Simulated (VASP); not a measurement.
# ZrTiN (P6_3/mmc) in VASP: relaxation of cell and atoms with PBE

Aim: the relaxation of cell and atoms of ZrTiN with PBE.

Everything below comes from runs of VASP 6.6.1. Logs are shortened: lines on timing, memory, paths and dates and some standing lists are left out, and cuts for length are marked.

## 1. The cell of the first run

Symmetry: P6_3/mmc, No. 194, hexagonal system. Conventional cell: a = 3.294 Å, b = 3.294 Å, c = 10.800 Å, α = 90.00°, β = 90.00°, γ = 120.00°. Zr (site symmetry -3m) has 6 Zr at 3.29 Å and 6 Ti at 3.30 Å and 6 N at 3.30 Å within 4.3 Å. Within 2.5 Å of Ti (site symmetry -6m2) lie 3 N at 1.90 Å. N (site symmetry -6m2) has 3 Ti at 1.90 Å within 2.5 Å.

The cell was built from a structure type or drawn by symmetry, and may not be a known phase.

## 2. Relaxation of cell and atoms, PBE

Input file INCAR:

```
ALGO = Normal
EDIFF = 1E-6
EDIFFG = -0.01
ENCUT = 600
GGA = PE
IBRION = 2
ISIF = 3
ISMEAR = 0
LASPH = T
LCHARG = F
LREAL = F
LWAVE = F
NELM = 80
NSW = 100
PREC = Accurate
SIGMA = 0.1
```

Input file KPOINTS:

```
k-points
0
Gamma
  12 12 4
```

Input file POSCAR:

```
ZrTiN
1.0
    3.2942792229      0.0000000000      0.0000000000
   -1.6471396114      2.8529294942      0.0000000000
    0.0000000000      0.0000000000     10.8000363783
Zr Ti N
2 2 2
Direct
    0.0000000000      0.0000000000      0.5000000000
    0.0000000000      0.0000000000      0.0000000000
    0.6666666667      0.3333333333      0.2500000000
    0.3333333333      0.6666666667      0.7500000000
    0.6666666667      0.3333333333      0.7500000000
    0.3333333333      0.6666666667      0.2500000000
```

Potentials or basis: VASP PAW PBE potentials, release 64 (Zr_sv, Ti_sv, N).

Launch:

```bash
> cat potpaw_PBE.64/Zr_sv/POTCAR potpaw_PBE.64/Ti_sv/POTCAR potpaw_PBE.64/N/POTCAR > POTCAR
> mpirun -np 1 vasp_std > vasp.out
```

OUTCAR:

```text
EDIFF = 1E-6
   EDIFFG = -0.01
   ENCUT = 600
   GGA = PE
   IBRION = 2
   ISIF = 3
   ISMEAR = 0
   LASPH = T
   LREAL = F
   NELM = 80
   NSW = 100
   PREC = Accurate

 ion  position               nearest neighbor table
   1  0.000  0.000  0.500-   3 3.30   4 3.30   4 3.30   3 3.30   3 3.30   4 3.30
   2  0.000  0.000  0.000-   3 3.30   4 3.30   4 3.30   3 3.30   3 3.30   4 3.30
   3  0.667  0.333  0.250-   6 1.90   6 1.90   6 1.90   1 3.30   2 3.30   1 3.30   2 3.30   1 3.30
                             2 3.30
   4  0.333  0.667  0.750-   5 1.90   5 1.90   5 1.90   1 3.30   2 3.30   2 3.30   1 3.30   2 3.30
                             1 3.30
   5  0.667  0.333  0.750-   4 1.90   4 1.90   4 1.90
   6  0.333  0.667  0.250-   3 1.90   3 1.90   3 1.90

  LATTYP: Found a hexagonal cell.
 ALAT       =     3.2942792229
 C/A-ratio  =     3.2784216660

  Lattice vectors:

 A1 = (   3.2942792229,   0.0000000000,   0.0000000000)
 A2 = (  -1.6471396114,   2.8529294942,   0.0000000000)
 A3 = (   0.0000000000,   0.0000000000,  10.8000363783)

Analysis of symmetry for initial positions (statically):
=====================================================================
 Subroutine PRICEL returns:
 Original cell was already a primitive cell.

 Routine SETGRP: Setting up the symmetry group for a
 hexagonal supercell.

 Subroutine GETGRP returns: Found 24 space group operations
 (whereof 12 operations were pure point group operations)
 out of a pool of 24 trial point group operations.

The static configuration has the point symmetry D_3d.
 The point group associated with its full space group is D_6h.

Analysis of symmetry for dynamics (positions and initial velocities):
=====================================================================
 Subroutine PRICEL returns:
 Original cell was already a primitive cell.

 Routine SETGRP: Setting up the symmetry group for a
 hexagonal supercell.

 Subroutine GETGRP returns: Found 24 space group operations
 (whereof 12 operations were pure point group operations)
 out of a pool of 24 trial point group operations.

The dynamic configuration has the point symmetry D_3d.
 The point group associated with its full space group is D_6h.

 Subroutine INISYM returns: Found 24 space group operations
 (whereof 12 operations are pure point group operations),
 and found     1 'primitive' translations

----------------------------------------------------------------------------------------

                                     Primitive cell

  volume of cell :     101.5025

  direct lattice vectors                    reciprocal lattice vectors
     3.294279223  0.000000000  0.000000000     0.303556539  0.175258450  0.000000000
    -1.647139611  2.852929494  0.000000000     0.000000000  0.350516899  0.000000000
     0.000000000  0.000000000 10.800036378     0.000000000  0.000000000  0.092592281

  length of vectors
     3.294279223  3.294279223 10.800036378     0.350516899  0.350516899  0.092592281

  position of ions in fractional coordinates (direct lattice)
     0.000000000  0.000000000  0.500000000
     0.000000000  0.000000000  0.000000000
     0.666666667  0.333333333  0.250000000
     0.333333333  0.666666667  0.750000000
     0.666666667  0.333333333  0.750000000
     0.333333333  0.666666667  0.250000000

  ion indices of the primitive-cell ions
   primitive index   ion index
                 1           1
                 2           2
                 3           3
                 4           4
                 5           5
                 6           6

----------------------------------------------------------------------------------------

 KPOINTS: k-points

Automatic generation of k-mesh.
 Grid dimensions read from file:
 generate k-points for:   12   12    4

 Generating k-lattice:

  Cartesian coordinates                     Fractional coordinates (reciprocal lattice)
     0.025296378  0.014604871  0.000000000     0.083333333  0.000000000  0.000000000
     0.000000000  0.029209742  0.000000000     0.000000000  0.083333333  0.000000000
     0.000000000  0.000000000  0.023148070     0.000000000  0.000000000  0.250000000

  Length of vectors
     0.029209742  0.029209742  0.023148070

  Shift w.r.t. Gamma in fractional coordinates (k-lattice)
     0.000000000  0.000000000  0.000000000

 Subroutine IBZKPT returns following result:
 ===========================================

 Found     57 irreducible k-points:

 Following reciprocal coordinates:
            Coordinates               Weight
  0.000000  0.000000  0.000000      1.000000
  0.083333  0.000000  0.000000      6.000000
  0.166667  0.000000  0.000000      6.000000
  0.250000  0.000000  0.000000      6.000000
  0.333333  0.000000  0.000000      6.000000
  0.416667  0.000000  0.000000      6.000000
[... 16 lines left out ...]
  0.250000  0.000000  0.250000     12.000000
  0.333333  0.000000  0.250000     12.000000
 [... further k-points ...]
   k-points           NKPTS =     57   k-points in BZ     NKDIM =     57   number of bands    NBANDS=     34
   number of dos      NEDOS =    301   number of ions     NIONS =      6
   total plane-waves  NPLWV =  70560
   dimension x,y,z NGX =    28 NGY =   28 NGZ =   90
   dimension x,y,z NGXF=    56 NGYF=   56 NGZF=  180
   ions per type =               2   2   2
   NGX,Y,Z   is equivalent  to a cutoff of  14.13, 14.13, 13.85 a.u.
   NGXF,Y,Z  is equivalent  to a cutoff of  28.26, 28.26, 27.71 a.u.
 SYSTEM =  unknown system
   PREC   = accura    normal or accurate (medium, high low for compatibility)
   ISTART =      0    job   : 0-new  1-cont  2-samecut
   ICHARG =      2    charge: 1-file 2-atom 10-const
   ISPIN  =      1    spin polarized calculation?
   LNONCOLLINEAR =      F non collinear calculations
   LSORBIT =      F    spin-orbit coupling
   LASPH  =      T    aspherical Exc in radial PAW
   ENCUT  =  600.0 eV  44.10 Ry    6.64 a.u.   6.58  6.58 21.57*2*pi/ulx,y,z
   NELM   =     80;   NELMIN=  2; NELMDL= -5     # of ELM steps
   EDIFF  = 0.1E-05   stopping-criterion for ELM
   LREAL  =      F    real-space projection
   EDIFFG = -.1E-01   stopping-criterion for IOM
   NSW    =    100    number of steps for IOM
   IBRION =      2    ionic relax: 0-MD 1-quasi-New 2-CG
   NFREE  =      1    steps in history (QN), initial steepest desc. (CG)
   ISIF   =      3    stress and relaxation
   ISYM   =      2    0-nonsym 1-usesym 2-fastsym
   POTIM  = 0.5000    time-step for ionic-motion
   TEBEG  =    0.0;   TEEND  =   0.0 temperature during run
   PSTRESS=    0.0 pullay stress
   NELECT =      58.0000    total number of electrons
   NUPDOWN=      -1.0000    fix difference up-down
   EMIN   =  10.00;   EMAX   =-10.00  energy-range for DOS
   EFERMI =   0.00;   METHOD = LEGACY
   ISMEAR =     0;   SIGMA  =   0.10  broadening in eV -4-tet -1-fermi 0-gaus
   EFERMI_NEDOS =   21; number of points for ismear=-14 and -15
   IALGO  =     38    algorithm
   IMIX   =      4    mixing-type and parameters
     AMIX     =   0.40;   BMIX     =  1.00
     AMIX_MAG =   1.60;   BMIX_MAG =  1.00
  volume/ion in A,a.u.               =      16.92       114.16
  Fermi-wavevector in a.u.,A,eV,Ry     =   1.358497  2.567187 25.109735  1.845513
  Thomas-Fermi vector in A             =   2.485325
   LORBIT       =      0    0 simple, 1 ext, 2 COOP (PROOUT), +10 PAW based schemes
   GGA     = PE    functional components
   LHFCALC =     F    Hartree Fock is set to
   AEXX    =    0.0000 exact exchange contribution
   IVDW    =     0    specifies the selected vdW correction
   LEPSILON=     F    determine dielectric tensor
   LRPA    =     F    only Hartree local field effects (RPA)
 conjugate gradient relaxation of ions
 non-spin polarized calculation
 Gauss-broadening in eV      SIGMA  =   0.10
  energy-cutoff  :      600.00
  volume of cell :      101.50
 maximum number of plane-waves:      3440
 NGX is ok and might be reduce to    28
   NGX = 13   NGY = 13   NGZ = 43

--------------------------------------- Ionic step        1  -------------------------------------------

 number of electron      58.0000004 magnetization

 Free energy of the ion-electron system (eV)
  ---------------------------------------------------
  ext. energy  EPLUGINS =         0.00000000
  ---------------------------------------------------
  free energy    TOTEN  =       -51.77751205 eV

  energy without entropy =      -51.73969805  energy(sigma->0) =      -51.75860505

------------------------ aborting loop because EDIFF is reached ----------------------------------------

  FORCE on cell =-STRESS in cart. coord.  units (eV):
  Direction    XX          YY          ZZ          XY          YZ          ZX
  --------------------------------------------------------------------------------------
  -------------------------------------------------------------------------------------
  Total        0.3990423      0.3990423     -0.2004776      0.0000000      0.0000000      0.0000000
  in kB        6.2987285      6.2987285     -3.1644613      0.0000000      0.0000000      0.0000000
  external PRESSURE =       3.1443319 kB  Pullay stress =       0.0000000 kB

 VOLUME and BASIS-vectors are now :
 -----------------------------------------------------------------------------
  energy-cutoff  :      600.00
  volume of cell :      101.50
      direct lattice vectors                 reciprocal lattice vectors
     3.294279223  0.000000000  0.000000000     0.303556539  0.175258450  0.000000000
    -1.647139611  2.852929494  0.000000000     0.000000000  0.350516899  0.000000000
     0.000000000  0.000000000 10.800036378     0.000000000  0.000000000  0.092592281
[... 121 lines left out ...]
 POSITION                                       TOTAL-FORCE (eV/Angst)
 -----------------------------------------------------------------------------------
      0.00000      0.00000      5.38201         0.000000      0.000000     -0.000000
      0.00000      0.00000     10.76402         0.000000      0.000000     -0.000000
      1.65042      0.95287      2.69101        -0.000000      0.000000     -0.000000
     -0.00000      1.90575      8.07302         0.000000     -0.000000      0.000000
      1.65042      0.95287      8.07302         0.000000      0.000000      0.000000
     -0.00000      1.90575      2.69101         0.000000     -0.000000     -0.000000
 -----------------------------------------------------------------------------------
    total drift:                               -0.000000      0.000000      0.000000

  FREE ENERGIE OF THE ION-ELECTRON SYSTEM (eV)
  ---------------------------------------------------
  free  energy   TOTEN  =       -51.7787770737 eV

  energy  without entropy=      -51.7408618497  energy(sigma->0) =      -51.75981946

--------------------------------------- Ionic step        5  -------------------------------------------

 number of electron      58.0000001 magnetization

 Free energy of the ion-electron system (eV)
  ---------------------------------------------------
  ext. energy  EPLUGINS =         0.00000000
  ---------------------------------------------------
  free energy    TOTEN  =       -51.77894803 eV

  energy without entropy =      -51.74108472  energy(sigma->0) =      -51.76001637

 E-fermi :   7.9303     XC(G=0): -10.9906

 val. band max:        7.9253933491   @ k =   0.2500   0.2500   0.2500
 cond. band min:       7.9410878003   @ k =   0.3333   0.2500   0.5000
 fundamental gap:      0.0156944512
 Fermi energy:         7.9303202020

 k-point     1 :       0.0000    0.0000    0.0000
  band No.  band energies     occupation
      1     -49.1200      2.00000
      2     -49.1200      2.00000
      3     -41.2734      2.00000
      4     -41.2732      2.00000
      5     -25.4002      2.00000
      6     -25.4002      2.00000
[... 877 lines left out ...]
     33       8.8987      0.00000
     34       9.2984      0.00000

 [... further k-points ...]

------------------------ aborting loop because EDIFF is reached ----------------------------------------

  FORCE on cell =-STRESS in cart. coord.  units (eV):
  Direction    XX          YY          ZZ          XY          YZ          ZX
  --------------------------------------------------------------------------------------
  -------------------------------------------------------------------------------------
  Total       -0.0258321     -0.0258321     -0.0241089     -0.0000000     -0.0000000      0.0000000
  in kB       -0.4082026     -0.4082026     -0.3809735     -0.0000000     -0.0000000      0.0000000
  external PRESSURE =      -0.3991262 kB  Pullay stress =       0.0000000 kB

 VOLUME and BASIS-vectors are now :
 -----------------------------------------------------------------------------
  energy-cutoff  :      600.00
  volume of cell :      101.39
      direct lattice vectors                 reciprocal lattice vectors
     3.301468498  0.000000000 -0.000000000     0.302895515  0.174876807  0.000000000
    -1.650734249  2.859155589 -0.000000000    -0.000000000  0.349753614  0.000000000
     0.000000000  0.000000000 10.741108112    -0.000000000  0.000000000  0.093100264

 POSITION                                       TOTAL-FORCE (eV/Angst)
 -----------------------------------------------------------------------------------
      0.00000      0.00000      5.37055        -0.000000      0.000000     -0.000000
      0.00000      0.00000     -0.00000        -0.000000      0.000000     -0.000000
      1.65073      0.95305      2.68528        -0.000000      0.000000      0.000000
     -0.00000      1.90610      8.05583         0.000000     -0.000000     -0.000000
      1.65073      0.95305      8.05583        -0.000000      0.000000     -0.000000
     -0.00000      1.90610      2.68528        -0.000000     -0.000000     -0.000000
 -----------------------------------------------------------------------------------
    total drift:                               -0.000000      0.000000      0.000000

  FREE ENERGIE OF THE ION-ELECTRON SYSTEM (eV)
  ---------------------------------------------------
  free  energy   TOTEN  =       -51.7789480287 eV

  energy  without entropy=      -51.7410847181  energy(sigma->0) =      -51.76001637

 reached required accuracy - stopping structural energy minimisation
```

Wall time 12 min (1 thread of Intel Xeon 6975P-C (Granite Rapids), shared host); peak memory 0.41 GiB.

Results:

* Free energy: -51.7789 eV
* Relaxed volume: 16.90 Å³/atom
* Relaxed cell: a = 3.301 Å, b = 3.301 Å, c = 10.741 Å, α = 90.00°, β = 90.00°, γ = 120.00°
* Space group after relaxing (to 0.1 Å): P6_3/mmc (No. 194)
* Energy gained by relaxing: 0.2 meV/atom
* Ionic steps: 5
* Pressure after relaxing: 0.0 GPa
* Band gap on the k mesh: zero (bands 29 and 30 overlap by 1.11 eV)

The path:
| step | energy change (eV) | largest force (eV/Å) | pressure (GPa) | volume (Å³) |
| --- | --- | --- | --- | --- |
| 1 | 0.0000 | 0.0000 | 0.31 | 101.50 |
| 2 | -0.0003 | 0.0000 | -0.63 | 101.99 |
| 3 | -0.0008 | 0.0000 | -0.23 | 101.77 |
| 4 | -0.0013 | 0.0000 | -0.11 | 101.57 |
| 5 | -0.0014 | 0.0000 | -0.04 | 101.39 |

Final structure:
```
CELL_PARAMETERS angstrom
3.30147 0.00000 0.00000
-1.65073 2.85916 0.00000
0.00000 0.00000 10.74111
ATOMIC_POSITIONS crystal
Zr 0.00000 0.00000 0.50000
Zr 0.00000 0.00000 0.00000
Ti 0.66667 0.33333 0.25000
Ti 0.33333 0.66667 0.75000
N 0.66667 0.33333 0.75000
N 0.33333 0.66667 0.25000
```
